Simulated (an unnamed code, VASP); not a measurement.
B4As3N in VASP and in the unnamed code

```xyz
8
Lattice="4.5155 0.0000 0.0000 0.0000 4.5155 0.0000 0.0000 0.0000 4.5155" Properties=species:S:1:pos:R:3 pbc="T T T"
N     0.0000    0.0000    0.0000
B     3.5150    3.5150    3.5150
B     1.0005    1.0005    3.5150
B     1.0005    3.5150    1.0005
B     3.5150    1.0005    1.0005
As    2.2577    2.2577    0.0000
As    2.2577    0.0000    2.2577
As    0.0000    2.2577    2.2577
```

Alike in both runs: task single point; functional PBE; k mesh 6 × 6 × 6; occupations fermi-dirac, width 0.02 eV; no spin polarisation.

|  | VASP | unnamed code |
| --- | --- | --- |
| version | VASP 6.6.1 | unnamed code |
| potentials or method | VASP PAW PBE potentials, release 64 (N, B, As) | plane waves, PAW |
| plane-wave cutoff (eV) | 520 | 420 |
| valence electrons in the cell | 32 | 62 |

|  | VASP | unnamed code | unnamed code less VASP |
| --- | --- | --- | --- |
| pressure (GPa) | 3.0 | 2.2 | -0.75 |
| rms of the force components (eV/Å) | 0.110 | 0.084 | -0.0260 |

VASP's potentials hold 32 valence electrons a cell and the unnamed code's 62, so a difference there can come from the potentials and not from the codes.

Cost of the runs:

- unnamed code: 4.9 s of wall time on 4 threads of an Arm Neoverse V1, started by `dft run input.yaml --threads 4 --pin off --max-ram 6451MiB --backend cpu --events-out ev --progress --plain --runs-dir out`.

Each run was timed once on a shared host, so it is rough. A time includes anything else that the run computed. The unnamed code was a development build.
